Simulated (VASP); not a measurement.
Crystal: GaP.

```
CELL_PARAMETERS angstrom
0.03407 2.72540 2.72540
2.72540 0.03407 2.72540
2.75947 2.75947 0.00000
ATOMIC_POSITIONS crystal
Ga 0.00166 0.00166 0.99834
P 0.24834 0.24834 0.25166
```

This cell differs from its parent crystal: shear xy strain +2.5%.

Program: VASP 6.6.1. Alike in all runs: task single point; potentials or basis VASP PAW PBE potentials, release 64 (Ga_d, P); no spin polarisation; cell as given; cutoff (eV) 520. Hardware: 1 thread of Intel(R) Xeon(R) 6975P-C (Granite Rapids), with other jobs on the host.

Q: Order these runs on this cell by their wall time, lowest first.
A. level PBE; k mesh 8 × 8 × 8; smearing fermi-dirac 0.02 eV
B. level r2SCAN; k mesh 8 × 8 × 8; smearing gaussian 0.01 eV
C. level PBE; k mesh 4 × 4 × 4; smearing gaussian 0.01 eV

A: C (6.5 s), A (27 s), B (120 s).

Caveats: some runs use coarse meshes.
